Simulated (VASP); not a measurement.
# MnS (Fm-3m) in VASP: notebook

MnS is run at these levels: r2SCAN; tasks: single point.

Program: VASP 6.6.1. These are calculated values, not measurements. Logs are shortened: lines on timing, memory, paths and dates and some standing lists are left out, and cuts for length are marked.

## 1. The cell of the first run

The structure is cubic, space group Fm-3m (No. 225). Conventional cell: a = 5.224 Å, b = 5.224 Å, c = 5.224 Å, α = 90.00°, β = 90.00°, γ = 90.00°. Mn (site symmetry m-3m) has 6 S at 2.61 Å within 3.4 Å. S (site symmetry m-3m) has 6 Mn at 2.61 Å within 3.4 Å.

## 2. Single point, r2SCAN, collinear spin, ferromagnetic start

Contents of POSCAR:

```
MnS
1.0
    0.0000000000      2.6122498900      2.6122498900
    2.6122498900      0.0000000000      2.6122498900
    2.6122498900      2.6122498900      0.0000000000
Mn S
1 1
Direct
    0.0000000000      0.0000000000      0.0000000000
    0.5000000000      0.5000000000      0.5000000000
```

Contents of INCAR.step1:

```
PREC     = Accurate       # precision mode
ENCUT    = 550            # plane-wave cutoff, eV
ISMEAR   = 0              # smearing method
SIGMA    = 0.05           # smearing width, eV
LREAL    = F              # projectors in reciprocal space
LASPH    = T              # aspherical terms in the spheres
NELM     = 200            # most SCF steps
ISPIN    = 2              # spin polarisation
MAGMOM   = 5 0            # initial moments
LMAXMIX  = 4              # l up to which the mixer works
NBANDS   = 20             # bands
GGA      = PE             # functional
ALGO     = Normal         # electronic algorithm
EDIFF    = 1E-5           # SCF threshold, eV
LWAVE    = T              # write WAVECAR
LCHARG   = F              # write CHGCAR
GGA_COMPAT= F
```

Contents of INCAR.step2:

```
PREC     = Accurate       # precision mode
ENCUT    = 550            # plane-wave cutoff, eV
EDIFF    = 1E-6           # SCF threshold, eV
ISMEAR   = 0              # smearing method
SIGMA    = 0.05           # smearing width, eV
LREAL    = F              # projectors in reciprocal space
LASPH    = T              # aspherical terms in the spheres
NELM     = 200            # most SCF steps
ALGO     = Normal         # electronic algorithm
ISIF     = 2              # what is computed and relaxed
LWAVE    = F              # write WAVECAR
LCHARG   = F              # write CHGCAR
ISPIN    = 2              # spin polarisation
MAGMOM   = 5 0            # initial moments
LORBIT   = 11             # projections on sites
LMAXMIX  = 4              # l up to which the mixer works
METAGGA  = R2SCAN         # meta-GGA
LMIXTAU  = T            
NBANDS   = 20             # bands
ISTART   = 1            
GGA_COMPAT= F
```

Contents of KPOINTS:

```
Automatic mesh
0
Gamma
  6 6 6
```

Potentials or basis: VASP PAW PBE potentials, release 64 (Mn_pv, S).

Command:

```
$ cat potpaw_PBE.64/Mn_pv/POTCAR potpaw_PBE.64/S/POTCAR > POTCAR
$ cp INCAR.step1 INCAR
$ mpirun -np 1 vasp_std > vasp.out
$ cp INCAR.step2 INCAR
$ mpirun -np 1 vasp_std > vasp.out
```

OUTCAR:

```text
PREC = Accurate
   ENCUT = 550
   EDIFF = 1E-6
   ISMEAR = 0
   LREAL = F
   LASPH = T
   NELM = 200
   ISIF = 2
   ISPIN = 2
   LORBIT = 11
   METAGGA = R2SCAN
   ISTART = 1

 ion  position               nearest neighbor table
   1  0.000  0.000  0.000-   2 2.61   2 2.61   2 2.61   2 2.61   2 2.61   2 2.61
   2  0.500  0.500  0.500-   1 2.61   1 2.61   1 2.61   1 2.61   1 2.61   1 2.61

  LATTYP: Found a face centered cubic cell.
 ALAT       =     5.2244997800

  Lattice vectors:

 A1 = (   0.0000000000,   2.6122498900,   2.6122498900)
 A2 = (   2.6122498900,   0.0000000000,   2.6122498900)
 A3 = (   2.6122498900,   2.6122498900,   0.0000000000)

Analysis of symmetry for initial positions (statically):
=====================================================================
 Subroutine PRICEL returns:
 Original cell was already a primitive cell.

 Routine SETGRP: Setting up the symmetry group for a
 face centered cubic supercell.

 Subroutine GETGRP returns: Found 48 space group operations
 (whereof 48 operations were pure point group operations)
 out of a pool of 48 trial point group operations.

The static configuration has the point symmetry O_h .

Analysis of symmetry for dynamics (positions and initial velocities):
=====================================================================
 Subroutine PRICEL returns:
 Original cell was already a primitive cell.

 Routine SETGRP: Setting up the symmetry group for a
 face centered cubic supercell.

 Subroutine GETGRP returns: Found 48 space group operations
 (whereof 48 operations were pure point group operations)
 out of a pool of 48 trial point group operations.

The dynamic configuration has the point symmetry O_h .

Analysis of structural, dynamic, and magnetic symmetry:
=====================================================================
 Subroutine PRICEL returns:
 Original cell was already a primitive cell.

 Routine SETGRP: Setting up the symmetry group for a
 face centered cubic supercell.

 Subroutine GETGRP returns: Found 48 space group operations
 (whereof 48 operations were pure point group operations)
 out of a pool of 48 trial point group operations.

The overall configuration has the point symmetry O_h .

 Subroutine INISYM returns: Found 48 space group operations
 (whereof 48 operations are pure point group operations),
 and found     1 'primitive' translations

----------------------------------------------------------------------------------------

                                     Primitive cell

  volume of cell :      35.6512

  direct lattice vectors                    reciprocal lattice vectors
     0.000000000  2.612249890  2.612249890    -0.191405884  0.191405884  0.191405884
     2.612249890  0.000000000  2.612249890     0.191405884 -0.191405884  0.191405884
     2.612249890  2.612249890  0.000000000     0.191405884  0.191405884 -0.191405884

  length of vectors
     3.694279223  3.694279223  3.694279223     0.331524716  0.331524716  0.331524716

  position of ions in fractional coordinates (direct lattice)
     0.000000000  0.000000000  0.000000000
     0.500000000  0.500000000  0.500000000

  ion indices of the primitive-cell ions
   primitive index   ion index
                 1           1
                 2           2

----------------------------------------------------------------------------------------

 KPOINTS: Automatic mesh

Automatic generation of k-mesh.
 Grid dimensions read from file:
 generate k-points for:    6    6    6

 Generating k-lattice:

  Cartesian coordinates                     Fractional coordinates (reciprocal lattice)
    -0.031900981  0.031900981  0.031900981     0.166666667  0.000000000  0.000000000
     0.031900981 -0.031900981  0.031900981     0.000000000  0.166666667  0.000000000
     0.031900981  0.031900981 -0.031900981     0.000000000  0.000000000  0.166666667

  Length of vectors
     0.055254119  0.055254119  0.055254119

  Shift w.r.t. Gamma in fractional coordinates (k-lattice)
     0.000000000  0.000000000  0.000000000

 Subroutine IBZKPT returns following result:
 ===========================================

 Found     16 irreducible k-points:

 Following reciprocal coordinates:
            Coordinates               Weight
  0.000000  0.000000  0.000000      1.000000
  0.166667  0.000000  0.000000      8.000000
  0.333333  0.000000  0.000000      8.000000
  0.500000  0.000000  0.000000      4.000000
  0.166667  0.166667  0.000000      6.000000
  0.333333  0.166667  0.000000     24.000000
[... 8 lines left out ...]
 -0.333333  0.333333  0.166667     24.000000
 -0.333333  0.500000  0.166667     12.000000
   k-points           NKPTS =     16   k-points in BZ     NKDIM =     16   number of bands    NBANDS=     20
   number of dos      NEDOS =    301   number of ions     NIONS =      2
   total plane-waves  NPLWV =  21952
   dimension x,y,z NGX =    28 NGY =   28 NGZ =   28
   dimension x,y,z NGXF=    56 NGYF=   56 NGZF=   56
   ions per type =               1   1
   NGX,Y,Z   is equivalent  to a cutoff of  12.60, 12.60, 12.60 a.u.
   NGXF,Y,Z  is equivalent  to a cutoff of  25.20, 25.20, 25.20 a.u.
 SYSTEM =  unknown system
   PREC   = accura    normal or accurate (medium, high low for compatibility)
   ISTART =      1    job   : 0-new  1-cont  2-samecut
   ICHARG =      0    charge: 1-file 2-atom 10-const
   ISPIN  =      2    spin polarized calculation?
   LNONCOLLINEAR =      F non collinear calculations
   LSORBIT =      F    spin-orbit coupling
   LASPH  =      T    aspherical Exc in radial PAW
   ENCUT  =  550.0 eV  40.42 Ry    6.36 a.u.   7.06  7.06  7.06*2*pi/ulx,y,z
   NELM   =    200;   NELMIN=  2; NELMDL=  0     # of ELM steps
   EDIFF  = 0.1E-05   stopping-criterion for ELM
   LREAL  =      F    real-space projection
   EDIFFG = 0.1E-04   stopping-criterion for IOM
   NSW    =      0    number of steps for IOM
   IBRION =     -1    ionic relax: 0-MD 1-quasi-New 2-CG
   NFREE  =      0    steps in history (QN), initial steepest desc. (CG)
   ISIF   =      2    stress and relaxation
   ISYM   =      2    0-nonsym 1-usesym 2-fastsym
   POTIM  = 0.5000    time-step for ionic-motion
   TEBEG  =    0.0;   TEEND  =   0.0 temperature during run
   PSTRESS=    0.0 pullay stress
   NELECT =      19.0000    total number of electrons
   NUPDOWN=      -1.0000    fix difference up-down
   EMIN   =  10.00;   EMAX   =-10.00  energy-range for DOS
   EFERMI =   0.00;   METHOD = LEGACY
   ISMEAR =     0;   SIGMA  =   0.05  broadening in eV -4-tet -1-fermi 0-gaus
   EFERMI_NEDOS =   21; number of points for ismear=-14 and -15
   IALGO  =     38    algorithm
   IMIX   =      4    mixing-type and parameters
     AMIX     =   0.40;   BMIX     =  1.00
     AMIX_MAG =   1.60;   BMIX_MAG =  1.00
  volume/ion in A,a.u.               =      17.83       120.29
  Fermi-wavevector in a.u.,A,eV,Ry     =   1.327297  2.508227 23.969605  1.761716
  Thomas-Fermi vector in A             =   2.456619
   LORBIT       =     11    0 simple, 1 ext, 2 COOP (PROOUT), +10 PAW based schemes
   METAGGA = R2SCAN    functional components
   LHFCALC =     F    Hartree Fock is set to
   AEXX    =    0.0000 exact exchange contribution
   IVDW    =     0    specifies the selected vdW correction
   LEPSILON=     F    determine dielectric tensor
   LRPA    =     F    only Hartree local field effects (RPA)
 spin polarized calculation
 Gauss-broadening in eV      SIGMA  =   0.05
  energy-cutoff  :      550.00
  volume of cell :       35.65
 maximum number of plane-waves:      1056
   NGX = 15   NGY = 15   NGZ = 15

 number of electron      18.9999987 magnetization       4.9721686

 Free energy of the ion-electron system (eV)
  ---------------------------------------------------
  ext. energy  EPLUGINS =         0.00000000
  ---------------------------------------------------
  free energy    TOTEN  =       -24.87386188 eV

  energy without entropy =      -24.87336509  energy(sigma->0) =      -24.87361349

 E-fermi :   6.5528     XC(G=0): -11.1680

 val. band max:        6.5415205945   @ k =   0.5000   0.0000   0.0000
 cond. band min:       6.6990360213   @ k =   0.3333   0.3333   0.0000
 fundamental gap:      0.1575154268
 Fermi energy:         6.5527872952

 spin component 1

 k-point     1 :       0.0000    0.0000    0.0000
  band No.  band energies     occupation
      1     -46.7280      1.00000
      2     -46.7280      1.00000
      3     -46.7280      1.00000
      4      -8.6381      1.00000
      5       2.4947      1.00000
      6       2.4947      1.00000
[... 12 lines left out ...]
     19      18.6281      0.00000
     20      19.1451      0.00000
[... 323 lines left out ...]
 k-point    16 :      -0.3333    0.5000    0.1667
  band No.  band energies     occupation
      1     -46.7336      1.00000
      2     -46.7317      1.00000
      3     -46.7308      1.00000
      4      -7.1014      1.00000
      5       0.6754      1.00000
      6       1.2983      1.00000
[... 12 lines left out ...]
     19      21.1958      0.00000
     20      22.9611      0.00000
 Fermi energy:         6.5527872952

 spin component 2

 k-point     1 :       0.0000    0.0000    0.0000
  band No.  band energies     occupation
      1     -40.4726      1.00000
      2     -40.4726      1.00000
      3     -40.4726      1.00000
      4      -8.2885      1.00000
      5       4.8340      1.00000
      6       4.8340      1.00000
[... 12 lines left out ...]
     19      20.0491      0.00000
     20      21.4696      0.00000
[... 323 lines left out ...]
 k-point    16 :      -0.3333    0.5000    0.1667
  band No.  band energies     occupation
      1     -40.4813      1.00000
      2     -40.4784      1.00000
      3     -40.4770      1.00000
      4      -6.7219      1.00000
      5       1.2008      1.00000
      6       2.2854      1.00000
[... 12 lines left out ...]
     19      22.0220      0.00000
     20      23.9906      0.00000

------------------------ aborting loop because EDIFF is reached ----------------------------------------

  FORCE on cell =-STRESS in cart. coord.  units (eV):
  Direction    XX          YY          ZZ          XY          YZ          ZX
  --------------------------------------------------------------------------------------
  -------------------------------------------------------------------------------------
  Total       -0.0908578     -0.0908578     -0.0908578     -0.0000000     -0.0000000      0.0000000
  in kB       -4.0831791     -4.0831791     -4.0831791     -0.0000000     -0.0000000      0.0000000
  external PRESSURE =      -4.0831791 kB  Pullay stress =       0.0000000 kB

 VOLUME and BASIS-vectors are now :
 -----------------------------------------------------------------------------
  energy-cutoff  :      550.00
  volume of cell :       35.65
      direct lattice vectors                 reciprocal lattice vectors
     0.000000000  2.612249890  2.612249890    -0.191405884  0.191405884  0.191405884
     2.612249890  0.000000000  2.612249890     0.191405884 -0.191405884  0.191405884
     2.612249890  2.612249890  0.000000000     0.191405884  0.191405884 -0.191405884

 POSITION                                       TOTAL-FORCE (eV/Angst)
 -----------------------------------------------------------------------------------
      0.00000      0.00000      0.00000         0.000000     -0.000000     -0.000000
      2.61225      2.61225      2.61225         0.000000      0.000000      0.000000
 -----------------------------------------------------------------------------------
    total drift:                               -0.000000      0.000000      0.000000

  FREE ENERGIE OF THE ION-ELECTRON SYSTEM (eV)
  ---------------------------------------------------
  free  energy   TOTEN  =       -24.8738618755 eV

  energy  without entropy=      -24.8733650950  energy(sigma->0) =      -24.87361349

 total charge

# of ion       s       p       d       tot
------------------------------------------
    1        0.217   6.158   4.896  11.271
    2        1.310   2.475   0.000   3.785
--------------------------------------------------
tot          1.527   8.633   4.896  15.056

 magnetization (x)

# of ion       s       p       d       tot
------------------------------------------
    1        0.050   0.037   4.409   4.496
    2        0.029   0.106   0.000   0.135
--------------------------------------------------
tot          0.079   0.142   4.409   4.630
```

Wall time 80 s (1 thread of Intel Xeon (Emerald Rapids), shared host); peak memory 0.19 GiB.

What came out:

```yaml
Free_energy: -24.8739 eV
Pressure: -0.4 GPa
Band_gap_on_the_k_mesh: zero (filled and empty bands overlap)
Net_moment: 4.97 μB per cell
Site_moments: Mn +4.50; S +0.14 μB
Valence_electrons_inside_the_program's_atomic_spheres: Mn 11.27; S 3.79
```

Caveat: the PAW data sets were made with another functional, which shifts forces and pressure a little; a cell with one magnetic atom can't hold antiferromagnetic order, which such compounds often take; semilocal functionals often make such compounds metallic where correlation or magnetic order opens a gap, which also shifts bond lengths. With open d or f shells a metallic result of r2SCAN can be an artefact of self-interaction; +U or a hybrid may open a gap.

## 3. Single point, r2SCAN, collinear spin, ferromagnetic start

POSCAR is that of step 2.

Contents of INCAR.step1:

```
PREC = Accurate
ENCUT = 550
ISMEAR = 0
SIGMA = 0.05
LREAL = F
LASPH = T
NELM = 200
ISPIN = 2
MAGMOM = 1.04 -0.01
LMAXMIX = 4
NBANDS = 20
GGA = PE
ALGO = Normal
EDIFF = 1E-5
LWAVE = T
LCHARG = F
GGA_COMPAT = F
```

Contents of INCAR.step2:

```
PREC = Accurate
ENCUT = 550
EDIFF = 1E-6
ISMEAR = 0
SIGMA = 0.05
LREAL = F
LASPH = T
NELM = 200
ALGO = Normal
ISIF = 2
LWAVE = F
LCHARG = T
ISPIN = 2
MAGMOM = 1.04 -0.01
LORBIT = 11
LMAXMIX = 4
METAGGA = R2SCAN
LMIXTAU = T
LELF = T
LVHAR = T
NBANDS = 20
ISTART = 1
GGA_COMPAT = F
```

KPOINTS is that of step 2.

Potentials or basis: VASP PAW PBE potentials, release 64 (Mn_pv, S).

Command:

```
$ cat potpaw_PBE.64/Mn_pv/POTCAR potpaw_PBE.64/S/POTCAR > POTCAR
$ cp INCAR.step1 INCAR
$ mpirun -np 1 vasp_std > vasp.out
$ cp INCAR.step2 INCAR
$ mpirun -np 1 vasp_std > vasp.out
```

It took 2.5 min on 1 thread of Intel Xeon 8481C, shared host; peak memory 0.19 GiB.

The run converged. Its results:

```
Free energy                                           : -24.8739 eV
Pressure                                              : -0.4 GPa
Band gap on the k mesh                                : zero (filled and empty bands overlap)
Net moment                                            : 4.97 μB per cell
Site moments                                          : Mn +4.50; S +0.14 μB
Valence electrons inside the program's atomic spheres : Mn 11.27; S 3.79
```

Levels at points of the mesh, in eV from the Fermi level:
Spin up:
```
           k point  band 10  band 11  band 12  band 13  band 14  band 15
(0.00, 0.00, 0.00)    -2.05    -2.05    -2.05     2.02     8.80     8.80
(0.50, 0.00, 0.00)    -3.16    -0.01    -0.01     3.12     5.64     5.64
(0.50, 0.50, 0.00)    -3.48    -3.48    -2.98     0.95     5.53    10.73
```
Spin down:
```csv
k point,band 4,band 5,band 6,band 7,band 8,band 9,band 10,band 11
"(0.00, 0.00, 0.00)",-14.84,-1.72,-1.72,-1.72,1.12,1.12,1.12,1.12
"(0.50, 0.00, 0.00)",-13.52,-6.51,-3.34,-3.34,2.24,2.24,2.41,3.87
"(0.50, 0.50, 0.00)",-13.34,-5.74,-3.30,-3.30,-0.14,1.61,2.42,2.51
```

Caveat: the PAW data sets were made with another functional, which shifts forces and pressure a little; a cell with one magnetic atom can't hold antiferromagnetic order, which such compounds often take; semilocal functionals often make such compounds metallic where correlation or magnetic order opens a gap, which also shifts bond lengths. With open d or f shells a metallic result of r2SCAN can be an artefact of self-interaction; +U or a hybrid may open a gap.

The gap in the log of VASP goes by the Fermi energy; the results here count the filled bands.